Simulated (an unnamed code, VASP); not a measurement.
TeWSe: VASP beside the unnamed code

```
Se W Te
1.0
     3.30337    0.00000    0.00000
    -1.65168    2.86080    0.00000
     0.00000    0.00000   25.04000
Se W Te
1 1 1
Direct
  0.33333 0.66667 0.55556
  0.66667 0.33333 0.62132
  0.33333 0.66667 0.69707
```

Alike in both runs: task single point; functional PBEsol; k mesh 12 × 12 × 1; occupations gaussian, width 0.04 eV; no spin polarisation.

```csv
,VASP,unnamed code
version,VASP 6.6.1,unnamed code
potentials or method,"VASP PAW PBE potentials, release 64 (Se, W_sv, Te), cutoff 400 eV","scalar-relativistic, plane waves, PAW"
valence electrons in the cell,26,46
```

VASP gave:

* gap on the k mesh at the Fermi level (eV): 1.45
* least direct gap on the mesh (eV): 1.81
* rms of the force components (eV/Å): 0.055

Problem. What did the unnamed code give for the same quantities?

Solution. gap on the k mesh at the Fermi level (eV): 1.45; least direct gap on the mesh (eV): 1.82; rms of the force components (eV/Å): 0.034.

VASP's potentials were made for PBE, not for PBEsol, and the unnamed code warns of the same on its side. Atom by atom the forces differ by 0.025 eV/Å (rms over components). The functional is the same, so the differences come from potentials, cutoffs and numerics. VASP's potentials hold 26 valence electrons a cell and the unnamed code's 46, so a difference there can come from the potentials and not from the codes. The unnamed code's warnings: vacuum below fermi.

Spin-orbit coupling is off throughout.

Run times:

- unnamed code: 14 s of wall time on 2 threads of an Arm Neoverse V1, started by `dft run input.yaml --threads 2 --pin off --max-ram 5120MiB --backend cpu --events-out ev --progress --plain --runs-dir out`.

Each run was timed once on a shared host, so it is rough. A run may also have computed things that aren't shown. The unnamed code was a development build. These times show the scale of the cost.
